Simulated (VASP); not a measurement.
# Cr (P6_3/mmc) in VASP: a series of runs, part 2 of 3

VASP 6.6.1. The steps go on from the part before.

## (3) Single point, PBE

File INCAR:

```
SYSTEM = Cr
  PREC = Accurate
  ENCUT = 520
  EDIFF = 1E-7
  ISMEAR = 0
  SIGMA = 0.1
  LREAL = .FALSE.
  LASPH = .TRUE.
  NELM = 60
  ALGO = Normal
  ISIF = 2
  LWAVE = .FALSE.
  LCHARG = .FALSE.
  GGA = PE
  NBANDS = 32
```

File KPOINTS:

```
Automatic mesh
0
G
  9 9 2
  0 0 0
```

File POSCAR:

```
Cr
1.0
    2.6127777593      0.0000000000      0.0000000000
   -1.3063888796      2.2627319140      0.0000000000
    0.0000000000      0.0000000000      8.2207318052
Cr
4
Direct
    0.3333333333      0.6666666667      0.3773586798
    0.6666666667      0.3333333333      0.8773586798
    0.6666666667      0.3333333333      0.6226413202
    0.3333333333      0.6666666667      0.1226413202
```

Potentials or basis: VASP PAW PBE potentials, release 64 (Cr_pv).

Run with:

```console
$ cat potpaw_PBE.64/Cr_pv/POTCAR > POTCAR
$ mpirun -np 1 vasp_std > vasp.out
```

OUTCAR:

```text
SYSTEM = Cr
   PREC = Accurate
   ENCUT = 520
   EDIFF = 1E-7
   ISMEAR = 0
   LREAL = .FALSE.
   LASPH = .TRUE.
   NELM = 60
   ISIF = 2
   GGA = PE

 ion  position               nearest neighbor table
   1  0.333  0.667  0.377-   4 2.09   3 2.52   3 2.52   3 2.52
   2  0.667  0.333  0.877-   3 2.09   4 2.52   4 2.52   4 2.52
   3  0.667  0.333  0.623-   2 2.09   1 2.52   1 2.52   1 2.52
   4  0.333  0.667  0.123-   1 2.09   2 2.52   2 2.52   2 2.52

  LATTYP: Found a hexagonal cell.
 ALAT       =     2.6127777593
 C/A-ratio  =     3.1463570814

  Lattice vectors:

 A1 = (   2.6127777593,   0.0000000000,   0.0000000000)
 A2 = (  -1.3063888796,   2.2627319140,   0.0000000000)
 A3 = (   0.0000000000,   0.0000000000,   8.2207318052)

Analysis of symmetry for initial positions (statically):
=====================================================================
 Subroutine PRICEL returns:
 Original cell was already a primitive cell.

 Routine SETGRP: Setting up the symmetry group for a
 hexagonal supercell.

 Subroutine GETGRP returns: Found 24 space group operations
 (whereof 12 operations were pure point group operations)
 out of a pool of 24 trial point group operations.

The static configuration has the point symmetry D_3d.
 The point group associated with its full space group is D_6h.

Analysis of symmetry for dynamics (positions and initial velocities):
=====================================================================
 Subroutine PRICEL returns:
 Original cell was already a primitive cell.

 Routine SETGRP: Setting up the symmetry group for a
 hexagonal supercell.

 Subroutine GETGRP returns: Found 24 space group operations
 (whereof 12 operations were pure point group operations)
 out of a pool of 24 trial point group operations.

The dynamic configuration has the point symmetry D_3d.
 The point group associated with its full space group is D_6h.

 Subroutine INISYM returns: Found 24 space group operations
[... 119 lines left out ...]
     AMIX     =   0.40;   BMIX     =  1.00
     AMIX_MAG =   1.60;   BMIX_MAG =  1.00
  volume/ion in A,a.u.               =      12.15        81.99
  Fermi-wavevector in a.u.,A,eV,Ry     =   1.630321  3.080861 36.163576  2.657948
  Thomas-Fermi vector in A             =   2.722642
   LORBIT       =      0    0 simple, 1 ext, 2 COOP (PROOUT), +10 PAW based schemes
   GGA     = PE    functional components
   LHFCALC =     F    Hartree Fock is set to
   AEXX    =    0.0000 exact exchange contribution
   IVDW    =     0    specifies the selected vdW correction
   LEPSILON=     F    determine dielectric tensor
   LRPA    =     F    only Hartree local field effects (RPA)
 non-spin polarized calculation
 Gauss-broadening in eV      SIGMA  =   0.10
  energy-cutoff  :      520.00
  volume of cell :       48.60
 maximum number of plane-waves:      1341
 NGX is ok and might be reduce to    20
   NGX =  9   NGY =  9   NGZ = 31

 number of electron      48.0000018 magnetization

 Free energy of the ion-electron system (eV)
  ---------------------------------------------------
  ext. energy  EPLUGINS =         0.00000000
  ---------------------------------------------------
  free energy    TOTEN  =       -35.47079696 eV

  energy without entropy =      -35.44228045  energy(sigma->0) =      -35.45653870

 E-fermi :  10.3210     XC(G=0): -13.3013

 val. band max:       10.3105586355   @ k =   0.1111  -0.0000   0.5000
 cond. band min:      10.3373551722   @ k =   0.2222  -0.0000   0.5000
 fundamental gap:      0.0267965366
 Fermi energy:        10.3209501948

 k-point     1 :       0.0000    0.0000    0.0000
  band No.  band energies     occupation
      1     -33.5106      2.00000
      2     -33.0622      2.00000
      3     -32.3845      2.00000
      4     -32.3845      2.00000
      5     -32.3227      2.00000
      6     -32.3133      2.00000
[... 829 lines left out ...]
     31      13.1029      0.00000
     32      13.1029      0.00000

------------------------ aborting loop because EDIFF is reached ----------------------------------------

  FORCE on cell =-STRESS in cart. coord.  units (eV):
  Direction    XX          YY          ZZ          XY          YZ          ZX
  --------------------------------------------------------------------------------------
  -------------------------------------------------------------------------------------
  Total       -0.1219310     -0.1219310      0.2918156     -0.0000000     -0.0000000      0.0000000
  in kB       -4.0195625     -4.0195625      9.6199554     -0.0000000     -0.0000000      0.0000000
  external PRESSURE =       0.5269434 kB  Pullay stress =       0.0000000 kB

 VOLUME and BASIS-vectors are now :
 -----------------------------------------------------------------------------
  energy-cutoff  :      520.00
  volume of cell :       48.60
      direct lattice vectors                 reciprocal lattice vectors
     2.612777759  0.000000000  0.000000000     0.382734428  0.220971825  0.000000000
    -1.306388880  2.262731914  0.000000000     0.000000000  0.441943650  0.000000000
     0.000000000  0.000000000  8.220731805     0.000000000  0.000000000  0.121643672

 POSITION                                       TOTAL-FORCE (eV/Angst)
 -----------------------------------------------------------------------------------
     -0.00000      1.50849      3.10216         0.000000     -0.000000      0.096184
      1.30639      0.75424      7.21253        -0.000000      0.000000      0.096184
      1.30639      0.75424      5.11857        -0.000000      0.000000     -0.096184
     -0.00000      1.50849      1.00820         0.000000     -0.000000     -0.096184
 -----------------------------------------------------------------------------------
    total drift:                               -0.000000      0.000000     -0.000000

  FREE ENERGIE OF THE ION-ELECTRON SYSTEM (eV)
  ---------------------------------------------------
  free  energy   TOTEN  =       -35.4707969592 eV

  energy  without entropy=      -35.4422804502  energy(sigma->0) =      -35.45653870
```

It took 48 s on 1 thread of Intel Xeon Platinum 8488C (Sapphire Rapids), shared host; peak memory 0.17 GiB.

What came out:

| Property | Result |
| --- | --- |
| Free energy | -35.4708 eV |
| Pressure | 0.1 GPa |
| Largest force | 0.096 eV/Å |
| Band gap on the k mesh | zero (bands 24 and 25 overlap by 0.74 eV) |

Forces on the atoms (eV/Å):
```
Cr   0.000  0.000  0.096
Cr   0.000  0.000  0.096
Cr   0.000  0.000 -0.096
Cr   0.000  0.000 -0.096
```

Stress tensor (GPa, compression positive):
```
-0.40  0.00  0.00
 0.00 -0.40  0.00
 0.00  0.00  0.96
```

Caveat: the k points lie up to 0.38 Å⁻¹ apart, too coarse for converged energies and pressures of a metal; the run has no spin polarisation.

(Continued in part 3 of 3.)

The gap in the log of VASP goes by the Fermi energy; the results here count the filled bands.